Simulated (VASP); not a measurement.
A run of VASP 6.6.1 is set up as follows.

The input INCAR:

```
ALGO = Normal
EDIFF = 1E-6
ENCUT = 400
GGA = PS
GGA_COMPAT = False
ISIF = 2
ISMEAR = -1
LASPH = True
LCHARG = False
LREAL = False
LWAVE = False
NBANDS = 26
NELM = 120
PREC = Accurate
SIGMA = 0.05
```

The input KPOINTS:

```
k-points
0
Gamma
  6 6 4
```

The input POSCAR:

```
GaAs
1.0
    2.8300000000      2.8300000000      0.0000000000
   -2.8300000000      2.8300000000      0.0000000000
    0.0000000000      0.0000000000      5.6600000000
Ga As
2 2
Direct
    0.0000000000      0.0000000000      0.0000000000
    0.5000000000      0.5000000000      0.5000000000
    0.5000000000      0.0000000000      0.2500000000
    0.0000000000      0.5000000000      0.7500000000
```

Potentials or basis: VASP PAW PBE potentials, release 64 (Ga_d, As).

Launch:

```console
$ cat potpaw_PBE.64/Ga_d/POTCAR potpaw_PBE.64/As/POTCAR > POTCAR
$ mpirun -np 1 vasp_std > vasp.out
```

Q: What does it give for the pressure?

A: -0.1 GPa.

Q: What does it give for the band gap on the k mesh?

A: 0.43 eV.

Caveat: semilocal functionals underestimate gaps, and a narrow one can read as zero; the PAW data sets were made with another functional, which shifts forces and pressure a little. A k mesh can miss the band edges.

Time and hardware: the PBEsol single point behind this (4 atoms in its input) took 50 s of wall time on one MPI rank of Intel Xeon 8481C. The host was shared with other jobs.
